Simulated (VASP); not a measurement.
Te2Pb:

```
Pb Te
1.0
     2.16819    1.25180    6.10155
    -2.16819    1.25180    6.10155
     0.00000   -2.50361    6.10155
Pb Te
1 2
Cartesian
  0.0000 0.0000 -0.0229
  0.0000 0.0000 8.0687
  0.0000 0.0000 4.1573
```

Base run:

| Item | Value |
| --- | --- |
| Program | VASP 6.6.1 |
| Functional | PBEsol |
| Potentials or basis | VASP PAW PBE potentials, release 64 (Pb_d, Te) |
| Cutoff | 500 eV |
| k mesh | 6 × 6 × 6 |
| Occupations | fermi-dirac, width 0.5 eV |
| Spin | no spin polarisation |

Its results: band gap on the k mesh zero (bands 13 and 14 overlap by 1.39 eV); pressure 0.5 GPa; largest force 0.100 eV/Å.

Task: After a change of settings the same cell gave: band gap on the k mesh zero (bands 13 and 14 overlap by 1.37 eV); pressure -3.0 GPa; largest force 0.114 eV/Å. Which change was it?
A. occupations from fermi-dirac, width 0.5 eV to fermi-dirac, width 0.02 eV; dispersion from none to D3(BJ)
B. k mesh from 6 × 6 × 6, through Γ to 6 × 6 × 6, shifted; occupations from fermi-dirac, width 0.5 eV to fermi-dirac, width 0.02 eV
C. k mesh from 6 × 6 × 6 to 4 × 4 × 4; occupations from fermi-dirac, width 0.5 eV to fermi-dirac, width 0.02 eV

Result: A.

Caveats: the PAW data sets were made with another functional, which shifts forces and pressure a little; spin-orbit coupling is left out, which moves the levels of the heavy elements; so wide a smearing shifts energies and pressures (at least some runs); the cell stands under tension (at least some runs).

Wall time of the runs with 3 atoms in the input: PBEsol single point (3 runs), 26 to 43 s each; PBEsol+D3(BJ) single point, 89 s. They ran on one MPI rank of various Intel Xeon processors. Launch command: `mpirun -np 1 vasp_std > vasp.out`. Each time covers all that its run computed. The hosts were shared with other jobs.
